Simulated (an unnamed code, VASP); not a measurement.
**Two plane-wave programs on BAs**

The input INCAR:

```
ALGO = Normal
EDIFF = 1E-6
ENCUT = 520
GGA = PE
ISIF = 2
ISMEAR = 0
LASPH = T
LCHARG = F
LREAL = F
LWAVE = F
NBANDS = 16
NELM = 60
PREC = Accurate
SIGMA = 0.1
```

KPOINTS

```
k-points
0
Gamma
  6 6 6
```

Contents of POSCAR:

```
BAs
1.0
    1.4496038111      0.8369291505      7.7439594168
   -1.4496038111      0.8369291505      7.7439594168
    0.0000000000     -1.6738583011      7.7439594168
B As
2 2
Direct
    0.2092000000      0.2092000000      0.2092000000
    0.7908000000      0.7908000000      0.7908000000
    0.3917000000      0.3917000000      0.3917000000
    0.6083000000      0.6083000000      0.6083000000
```

Input for the unnamed code:

```yaml
crystal:
  lattice:
    - [1.4496038111, 0.8369291505, 7.7439594168]
    - [-1.4496038111, 0.8369291505, 7.7439594168]
    - [0.0, -1.6738583011, 7.7439594168]
  atoms:
    - { symbol: B, position: [0.2092, 0.2092, 0.2092] }
    - { symbol: B, position: [0.7908, 0.7908, 0.7908] }
    - { symbol: As, position: [0.3917, 0.3917, 0.3917] }
    - { symbol: As, position: [0.6083, 0.6083, 0.6083] }
basis:
  ecutwfc: 420
kpoints:
  mp_grid: { grid: [6, 6, 6] }
hamiltonian:
  xc: pbe
scf:
  occupations: { method: gaussian, width: 0.1 }
  lower_state_search: "off"
output:
  forces: true
  stress: true
  eigenvalues: true
```

Alike in both runs: task single point; functional PBE; k mesh 6 × 6 × 6; occupations gaussian, width 0.1 eV; no spin polarisation.

|  | VASP | unnamed code |
| --- | --- | --- |
| version | VASP 6.6.1 | unnamed code |
| potentials or method | VASP PAW PBE potentials, release 64 (B, As) | scalar-relativistic, plane waves, PAW |
| plane-wave cutoff (eV) | 520 | 420 |
| valence electrons in the cell | 16 | 36 |

VASP gave:

| Item | Value |
| --- | --- |
| gap on the k mesh at the Fermi level (eV) | none |
| pressure (GPa) | -2.6 |
| traceless stress, the component that is largest in VASP (GPa) | -15.61 |
| rms of the force components (eV/Å) | 0.919 |

Problem. Which values does the unnamed code return?

Solution. gap on the k mesh at the Fermi level (eV): none; pressure (GPa): -2.9; traceless stress, the component that is largest in VASP (GPa): -15.61; rms of the force components (eV/Å): 0.929.

Atom by atom the forces differ by 0.019 eV/Å (rms over components). A gap of «none» marks a metal or a gap that the smearing closes. VASP's potentials hold 16 valence electrons a cell and the unnamed code's 36, so a difference there can come from the potentials and not from the codes.

The k mesh is coarse, so the values compare programs but aren't converged.

Time and hardware:

|  | unnamed code | VASP |
| --- | --- | --- |
| wall time | 2.2 s | not given |
| run on | 1 thread | 1 core |
| processor | Arm Neoverse V2 | AMD EPYC 9R45 (Zen 5) |
| launch command | `dft run input.yaml --threads 1 --pin off --max-ram 2560MiB --backend cpu --events-out ev --progress --plain --runs-dir out` | `mpirun -np 1 vasp_std > vasp.out` |

Each time is that of a single run on a shared host, so it is rough. A run may also have computed things that aren't shown. The unnamed code was a development build. These times show the scale of the cost.
